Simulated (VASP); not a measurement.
Input of a VASP 6.6.1 run:

Contents of INCAR:

```
SYSTEM = Ge
PREC = Accurate
ENCUT = 410
EDIFF = 1E-6
ISMEAR = 0
SIGMA = 0.04
LREAL = .FALSE.
LASPH = .TRUE.
NELM = 120
ALGO = Normal
ISIF = 2
LWAVE = .FALSE.
LCHARG = .FALSE.
LDIPOL = .TRUE.
IDIPOL = 3
DIPOL = 0.5 0.5 0.630
GGA = RE
IVDW = 12
NBANDS = 21
GGA_COMPAT = .FALSE.
NELMDL = -8
```

KPOINTS

```
regular mesh
0
G
  12 12 1
  0 0 0
```

File POSCAR:

```
Ge
1.0
    3.9895695581      0.0000000000      0.0000000000
   -1.9947847791      3.4550685875      0.0000000000
    0.0000000000      0.0000000000     21.6600000000
Ge
2
Direct
    0.0000000000      0.0000000000      0.6122919324
    0.6666666667      0.3333333333      0.6477703878
```

Potentials or basis: VASP PAW PBE potentials, release 64 (Ge_d).

Run with:

```console
$ cat potpaw_PBE.64/Ge_d/POTCAR > POTCAR
$ mpirun -np 1 vasp_std > vasp.out
```

Estimate the dispersion energy per atom.

-0.311 eV.

Estimate the largest force.

0.236 eV/Å.

Forces in eV/Å, atoms in the order of the input:
```
Ge   0.000  0.000  0.236
Ge   0.000  0.000 -0.236
```

Caveat: the PAW data sets were made with another functional, which shifts forces and pressure a little.

The revPBE+D3(BJ) single point behind this (2 atoms in its input) took 2.1 min on one MPI rank of Intel Xeon 8481C. The host was shared with other jobs.
